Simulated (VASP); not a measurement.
**NaI: relaxation of cell and atoms with PBEsol**

NaI:

```xyz
4
Lattice="5.4678 0.0000 0.0000 -2.7339 4.7353 0.0000 0.0000 0.0000 6.5291" Properties=species:S:1:pos:R:3 pbc="T T T"
Na    0.0000    3.1569    1.6323
Na    2.7339    1.5784    4.8968
I     2.7339    1.5784    1.6323
I     0.0000    3.1569    4.8968
```

* Program: VASP 6.6.1
* Task: relaxation of cell and atoms
* Functional: PBEsol
* Potentials or basis: VASP PAW PBE potentials, release 64 (Na_pv, I)
* Cutoff: 600 eV
* k mesh: 6 × 6 × 4
* Occupations: fermi-dirac, width 0.02 eV
* Spin: no spin polarisation
* Dipole correction: no
* Further INCAR settings: ALGO = Normal; EDIFF = 1e-07; IBRION = 2; EDIFFG = -0.005; NSW = 80; ISIF = 3

```yaml
Relaxed_volume: 40.36 Å³/atom
Relaxed_cell: a = 5.395 Å, b = 5.395 Å, c = 6.404 Å, α = 90.00°, β = 90.00°, γ = 120.00°
Space_group_after_relaxing_to_0.1_Å: P6_3/mmc (No. 194)
Energy_gained_by_relaxing: 3.4 meV/atom
Ionic_steps: 4
Pressure_after_relaxing: 0.0 GPa
Band_gap_on_the_k_mesh: 3.50 eV
```

The path:
```
step  energy change (eV)  largest force (eV/Å)  pressure (GPa)  volume (Å³)
   1              0.0000                0.0000           -0.54       169.05
   2             -0.0095                0.0000           -0.31       165.60
   3             -0.0138                0.0000           -0.01       161.57
   4             -0.0138                0.0000            0.01       161.42
```

Final structure:
```yaml
crystal:
  lattice:
    - [5.39508, 0.00000, 0.00000]
    - [-2.69754, 4.67228, 0.00000]
    - [0.00000, 0.00000, 6.40381]
  atoms:
    - { symbol: Na, position: [0.33333, 0.66667, 0.25000] }
    - { symbol: Na, position: [0.66667, 0.33333, 0.75000] }
    - { symbol: I, position: [0.66667, 0.33333, 0.25000] }
    - { symbol: I, position: [0.33333, 0.66667, 0.75000] }
```

Levels at points of the mesh, in eV from the valence-band top:
| k point | band 10 | band 11 | band 12 | band 13 | band 14 | band 15 | band 16 | band 17 | band 18 |
| --- | --- | --- | --- | --- | --- | --- | --- | --- | --- |
| (0.00, 0.00, 0.00) | -0.96 | -0.96 | -0.38 | -0.38 | 0.00 | 3.50 | 4.70 | 6.76 | 6.76 |
| (0.50, 0.00, 0.00) | -1.22 | -1.22 | -1.00 | -0.66 | -0.30 | 4.98 | 5.44 | 6.45 | 6.84 |
| (0.00, 0.00, 0.50) | -1.15 | -0.68 | -0.68 | -0.68 | -0.68 | 5.09 | 5.09 | 6.61 | 6.61 |
| (0.50, 0.00, 0.50) | -1.87 | -0.81 | -0.81 | -0.30 | -0.30 | 5.29 | 5.29 | 7.05 | 7.05 |

Run time: 7.5 min on 1 thread of Intel Xeon 8259CL, with other jobs on the host, peak memory 0.4 GiB.

Caveat: the PAW data sets were made with another functional, which shifts forces and pressure a little; spin-orbit coupling is left out, which moves the levels of the heavy elements.
